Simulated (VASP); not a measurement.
# Hg (Im-3m) in VASP: a series of runs

The runs below take Hg through single point, with LDA.

Everything below comes from runs of VASP 6.6.1. Logs are shortened: lines on timing, memory, paths and dates and some standing lists are left out, and cuts for length are marked.

### Step 1. The cell of the first run

It takes space group Im-3m (No. 229, cubic). The conventional cell has a = 3.355 Å, b = 3.355 Å, c = 3.355 Å, α = 90.00°, β = 90.00°, γ = 90.00°. Hg (site symmetry m-3m) has 14 Hg at 2.91 to 3.36 Å within 3.8 Å.

### Step 2. Single point, LDA (18.88 Å³/atom)

INCAR

```
ALGO = Normal
EDIFF = 1E-6
ENCUT = 500
GGA_COMPAT = F
ISIF = 2
ISMEAR = -1
LASPH = T
LCHARG = F
LREAL = F
LWAVE = F
NBANDS = 12
NELM = 120
PREC = Accurate
SIGMA = 0.1
```

KPOINTS

```
k-points
0
Gamma
  15 15 15
```

POSCAR

```
Hg
1.0
   -1.6775065164      1.6775065164      1.6775065164
    1.6775065164     -1.6775065164      1.6775065164
    1.6775065164      1.6775065164     -1.6775065164
Hg
1
Direct
    0.0000000000      0.0000000000      0.0000000000
```

Potentials or basis: VASP PAW LDA potentials, release 64 (Hg).

Command:

```sh
$ cat potpaw_LDA.64/Hg/POTCAR > POTCAR
$ mpirun -np 1 vasp_std > vasp.out
```

OUTCAR:

```text
EDIFF = 1E-6
   ENCUT = 500
   ISIF = 2
   ISMEAR = -1
   LASPH = T
   LREAL = F
   NELM = 120
   PREC = Accurate

 ion  position               nearest neighbor table
   1  0.000  0.000  0.000-

  LATTYP: Found a body centered cubic cell.
 ALAT       =     3.3550130328

  Lattice vectors:

 A1 = (  -1.6775065164,   1.6775065164,   1.6775065164)
 A2 = (   1.6775065164,  -1.6775065164,   1.6775065164)
 A3 = (   1.6775065164,   1.6775065164,  -1.6775065164)

Analysis of symmetry for initial positions (statically):
=====================================================================
 Subroutine PRICEL returns:
 Original cell was already a primitive cell.

 Routine SETGRP: Setting up the symmetry group for a
 body centered cubic supercell.

 Subroutine GETGRP returns: Found 48 space group operations
 (whereof 48 operations were pure point group operations)
 out of a pool of 48 trial point group operations.

The static configuration has the point symmetry O_h .

Analysis of symmetry for dynamics (positions and initial velocities):
=====================================================================
 Subroutine PRICEL returns:
 Original cell was already a primitive cell.

 Routine SETGRP: Setting up the symmetry group for a
 body centered cubic supercell.

 Subroutine GETGRP returns: Found 48 space group operations
 (whereof 48 operations were pure point group operations)
 out of a pool of 48 trial point group operations.

The dynamic configuration has the point symmetry O_h .

 Subroutine INISYM returns: Found 48 space group operations
 (whereof 48 operations are pure point group operations),
 and found     1 'primitive' translations

----------------------------------------------------------------------------------------

                                     Primitive cell

  volume of cell :      18.8822

  direct lattice vectors                    reciprocal lattice vectors
    -1.677506516  1.677506516  1.677506516     0.000000000  0.298061435  0.298061435
     1.677506516 -1.677506516  1.677506516     0.298061435  0.000000000  0.298061435
     1.677506516  1.677506516 -1.677506516     0.298061435  0.298061435  0.000000000

  length of vectors
     2.905526516  2.905526516  2.905526516     0.421522524  0.421522524  0.421522524

  position of ions in fractional coordinates (direct lattice)
     0.000000000  0.000000000  0.000000000

  ion indices of the primitive-cell ions
   primitive index   ion index
                 1           1

----------------------------------------------------------------------------------------
[... 80 lines left out ...]
   PSTRESS=    0.0 pullay stress
   NELECT =      12.0000    total number of electrons
   NUPDOWN=      -1.0000    fix difference up-down
   EMIN   =  10.00;   EMAX   =-10.00  energy-range for DOS
   EFERMI =   0.00;   METHOD = LEGACY
   ISMEAR =    -1;   SIGMA  =   0.10  broadening in eV -4-tet -1-fermi 0-gaus
   EFERMI_NEDOS =   21; number of points for ismear=-14 and -15
   IALGO  =     38    algorithm
   IMIX   =      4    mixing-type and parameters
     AMIX     =   0.40;   BMIX     =  1.00
     AMIX_MAG =   1.60;   BMIX_MAG =  1.00
  volume/ion in A,a.u.               =      18.88       127.42
  Fermi-wavevector in a.u.,A,eV,Ry     =   1.407509  2.659805 26.954233  1.981080
  Thomas-Fermi vector in A             =   2.529761
   LORBIT       =      0    0 simple, 1 ext, 2 COOP (PROOUT), +10 PAW based schemes
   GGA     = CA    functional components
   LHFCALC =     F    Hartree Fock is set to
   AEXX    =    0.0000 exact exchange contribution
   IVDW    =     0    specifies the selected vdW correction
   LEPSILON=     F    determine dielectric tensor
   LRPA    =     F    only Hartree local field effects (RPA)
 non-spin polarized calculation
  energy-cutoff  :      500.00
  volume of cell :       18.88
 maximum number of plane-waves:       488
 NGX is ok and might be reduce to    24

 number of electron      11.9999998 magnetization

 Free energy of the ion-electron system (eV)
  ---------------------------------------------------
  ext. energy  EPLUGINS =         0.00000000
  ---------------------------------------------------
  free energy    TOTEN  =        -0.77622998 eV

  energy without entropy =       -0.76656791  energy(sigma->0) =       -0.77139894

 E-fermi :   4.7868     XC(G=0): -12.4179

 val. band max:        4.7612446471   @ k =   0.4000   0.0667   0.0667
 cond. band min:       4.8177832901   @ k =  -0.4000   0.4667   0.3333
 fundamental gap:      0.0565386430
 Fermi energy:         4.7867930031

 k-point     1 :       0.0000    0.0000    0.0000
  band No.  band energies     occupation
      1      -6.5292      2.00000
      2      -3.4073      2.00000
      3      -3.4073      2.00000
      4      -3.4073      2.00000
      5      -2.0196      2.00000
      6      -2.0196      2.00000
      7      20.4071      0.00000
      8      20.4071      0.00000
      9      20.4071      0.00000
     10      24.2696      0.00000
     11      24.2696      0.00000
     12      24.2696      0.00000
[... 331 lines left out ...]
 k-point    24 :       0.4000    0.2000    0.0000
  band No.  band energies     occupation
      1      -4.3933      2.00000
      2      -3.8402      2.00000
      3      -2.5530      2.00000
      4      -2.1126      2.00000
      5      -1.6083      2.00000
      6       4.1954      1.99461
      7       4.3127      1.98269
      8      10.6742      0.00000
      9      15.7591      0.00000
     10      22.6965      0.00000
     11      25.1160      0.00000
     12      27.2559      0.00000

 [... further k-points ...]

------------------------ aborting loop because EDIFF is reached ----------------------------------------

  FORCE on cell =-STRESS in cart. coord.  units (eV):
  Direction    XX          YY          ZZ          XY          YZ          ZX
  --------------------------------------------------------------------------------------
  -------------------------------------------------------------------------------------
  Total        2.0746181      2.0746181      2.0746181     -0.0000000     -0.0000000      0.0000000
  in kB      176.0338193    176.0338193    176.0338193     -0.0000000     -0.0000000      0.0000000
  external PRESSURE =     176.0338193 kB  Pullay stress =       0.0000000 kB

 VOLUME and BASIS-vectors are now :
 -----------------------------------------------------------------------------
  energy-cutoff  :      500.00
  volume of cell :       18.88
      direct lattice vectors                 reciprocal lattice vectors
    -1.677506516  1.677506516  1.677506516     0.000000000  0.298061435  0.298061435
     1.677506516 -1.677506516  1.677506516     0.298061435  0.000000000  0.298061435
     1.677506516  1.677506516 -1.677506516     0.298061435  0.298061435  0.000000000

 POSITION                                       TOTAL-FORCE (eV/Angst)
 -----------------------------------------------------------------------------------
      0.00000      0.00000      0.00000         0.000000     -0.000000      0.000000
 -----------------------------------------------------------------------------------
    total drift:                                0.000000      0.000000     -0.000000

  FREE ENERGIE OF THE ION-ELECTRON SYSTEM (eV)
  ---------------------------------------------------
  free  energy   TOTEN  =        -0.7762299756 eV

  energy  without entropy=       -0.7665679085  energy(sigma->0) =       -0.77139894
```

OSZICAR:

```text
N       E                     dE             d eps       ncg     rms          rms(c)
DAV:   1     0.728628810494E+02    0.72863E+02   -0.67543E+03  3088   0.973E+02
DAV:   2     0.271479688851E+00   -0.72591E+02   -0.68933E+02  3148   0.237E+02
DAV:   3    -0.851321303134E+00   -0.11228E+01   -0.11221E+01  3428   0.322E+01
DAV:   4    -0.852302229304E+00   -0.98093E-03   -0.98091E-03  3128   0.982E-01
DAV:   5    -0.852303314746E+00   -0.10854E-05   -0.10850E-05  3316   0.318E-02    0.780E+00
DAV:   6    -0.787648469552E+00    0.64655E-01   -0.12908E-01  3316   0.419E+00    0.518E+00
DAV:   7    -0.777257121827E+00    0.10391E-01   -0.25096E-02  3300   0.158E+00    0.152E+00
DAV:   8    -0.776225433437E+00    0.10317E-02   -0.26980E-03  3092   0.735E-01    0.688E-02
DAV:   9    -0.776229314074E+00   -0.38806E-05   -0.43480E-06  3252   0.228E-02    0.143E-02
DAV:  10    -0.776229975574E+00   -0.66150E-06   -0.71368E-07  2872   0.932E-03
   1 F= -.77622998E+00 E0= -.77139894E+00  d E =-.966207E-02
```

It took 13 s on 1 thread of Intel Xeon 8481C, shared host; peak memory 0.15 GiB.

What came out:

| Quantity | Value |
| --- | --- |
| Free energy | -0.7762 eV |
| Pressure | 17.6 GPa |
| Band gap on the k mesh | zero (bands 6 and 7 overlap by 3.46 eV) |

Caveat: the cell stands under pressure; spin-orbit coupling is left out, which moves the levels of the heavy elements.

### Step 3. Single point, LDA (10.12 Å³/atom)

This run uses another cell than the first one, of 10.12 Å³/atom.

INCAR

```
  PREC = Accurate
  ENCUT = 500
  EDIFF = 1E-6
  ISMEAR = -1
  SIGMA = 0.1
  LREAL = F
  LASPH = T
  NELM = 120
  ALGO = Normal
  ISIF = 2
  LWAVE = F
  LCHARG = F
  GGA = CA
  NBANDS = 12
  GGA_COMPAT = F
```

KPOINTS

```
regular mesh
0
Gamma
  15 15 15
```

POSCAR

```
Hg
1.0
   -1.3624125174      1.3624125174      1.3624125174
    1.3624125174     -1.3624125174      1.3624125174
    1.3624125174      1.3624125174     -1.3624125174
Hg
1
Direct
    0.0000000000      0.0000000000      0.0000000000
```

Potentials or basis: VASP PAW LDA potentials, release 64 (Hg).

Command:

```sh
$ cat potpaw_LDA.64/Hg/POTCAR > POTCAR
$ mpirun -np 1 vasp_std > vasp.out
```

It took 9.6 s on 1 thread of Intel Xeon (Emerald Rapids), shared host; peak memory 0.12 GiB.

The run converged. Its results:

```
Free energy            : 7.3756 eV
Pressure               : 516.9 GPa
Band gap on the k mesh : zero (bands 6 and 7 overlap by 1.74 eV)
```

Levels at points of the mesh, in eV from the Fermi level:
```
           k point  band 3  band 4  band 5  band 6  band 7  band 8  band 9  band 10
(0.00, 0.00, 0.00)  -15.98  -15.98  -12.07  -12.07   13.00   13.00   13.00    25.83
```

Caveat: the cell stands under pressure; spin-orbit coupling is left out, which moves the levels of the heavy elements.

### Step 4. Single point, LDA (22.48 Å³/atom)

This run uses another cell than the first one, of 22.48 Å³/atom.

INCAR

```
SYSTEM = Hg
  ALGO = Normal
  EDIFF = 1E-6
  ENCUT = 500
  GGA_COMPAT = .FALSE.
  ISIF = 2
  ISMEAR = -1
  LASPH = .TRUE.
  LCHARG = .FALSE.
  LREAL = .FALSE.
  LWAVE = .FALSE.
  NBANDS = 12
  NELM = 120
  PREC = Accurate
  SIGMA = 0.1
```

KPOINTS

```
k-points
0
G
  15 15 15
  0 0 0
```

POSCAR

```
Hg
1.0
   -1.7778882262      1.7778882262      1.7778882262
    1.7778882262     -1.7778882262      1.7778882262
    1.7778882262      1.7778882262     -1.7778882262
Hg
1
Direct
    0.0000000000      0.0000000000      0.0000000000
```

Command:

```sh
$ cat potpaw_LDA.64/Hg/POTCAR > POTCAR
$ mpirun -np 1 vasp_std > vasp.out
```

Run time: 7.4 s. Hardware: 1 thread of Intel Xeon 8481C, shared host; peak memory 0.15 GiB.

It converged, with:

* Free energy: -0.9447 eV
* Pressure: 0.6 GPa
* Band gap on the k mesh: zero (bands 6 and 7 overlap by 3.59 eV)

Levels at points of the mesh, in eV from the Fermi level:
```tsv
k point	band 2	band 3	band 4	band 5	band 6	band 7	band 8	band 9	band 10	band 11
(0.00, 0.00, 0.00)	-7.20	-7.20	-7.20	-6.19	-6.19	15.38	15.38	15.38	16.99	16.99
```

Caveat: spin-orbit coupling is left out, which moves the levels of the heavy elements.

### Step 5. The runs side by side

```csv
cell,gap on the mesh (eV),pressure (GPa)
"a = 2.906 Å, angles 109.5°, 1 atom",none,17.6
"a = 2.360 Å, angles 109.5°, 1 atom",none,516.9
"a = 3.079 Å, angles 109.5°, 1 atom",none,0.6
```

Alike in all rows: task single point; level LDA; potentials or basis VASP PAW LDA potentials, release 64 (Hg); no spin polarisation; k mesh 15 × 15 × 15; cutoff (eV) 500; smearing fermi-dirac 0.1 eV.

Caveats: spin-orbit coupling is left out, which moves the levels of the heavy elements; the cell stands under pressure (at least some runs).

Absolute energies hang on the potentials; compare differences alone.

The gap in the log of VASP goes by the Fermi energy; the results here count the filled bands.